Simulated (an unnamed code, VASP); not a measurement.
**Two plane-wave programs on KAs2**

```
K As
1.0
     5.03792    0.00000    0.00000
     0.00000    8.71898    0.00000
     0.00000    0.00000    4.44812
K As
2 4
Direct
  0.00000 0.00000 0.00000
  0.50000 0.50000 0.50000
  0.99985 0.37270 0.00000
  0.00015 0.62730 0.00000
  0.49985 0.12730 0.50000
  0.50015 0.87270 0.50000
```

Alike in both runs: functional PBE; k mesh 4 × 4 × 4; occupations gaussian, width 0.1 eV; no spin polarisation.

The unnamed code relaxed the structure, and its values are those at the end. VASP's run is a single point on that final structure, the one shown.

|  | VASP | unnamed code |
| --- | --- | --- |
| version | VASP 6.6.1 | unnamed code |
| potentials or method | VASP PAW PBE potentials, release 64 (K_sv, As_d) | scalar-relativistic, plane waves, PAW |
| plane-wave cutoff (eV) | 510 | 420 |
| valence electrons in the cell | 78 | 78 |

The unnamed code gave:

* gap on the k mesh at the Fermi level (eV): none
* pressure (GPa): 0.1
* rms of the force components (eV/Å): 0.001

**Question.** Estimate VASP's values.

**Answer.** gap on the k mesh at the Fermi level (eV): none; pressure (GPa): 0.1; rms of the force components (eV/Å): 0.010.

A gap of «none» marks a metal or a gap that the smearing closes. With one functional, cell and mesh, what is left measures potentials, basis and numerics.

Run times:

|  | unnamed code | VASP |
| --- | --- | --- |
| wall time | 5.0 min | not given |
| run on | 1 thread | 1 core |
| processor | Arm Neoverse V1 | Intel Xeon Platinum 8259CL (Skylake/Cascade Lake) |
| launch command | `dft run input.yaml --threads 1 --pin off --max-ram 2560MiB --backend cpu --events-out ev --progress --plain --runs-dir out` | `mpirun -np 1 vasp_std > vasp.out` |

Each time is that of a single run on a shared host, so it is rough. The unnamed code's time covers its whole relaxation, of 22 steps. The unnamed code was a development build. These times show the scale of the cost.
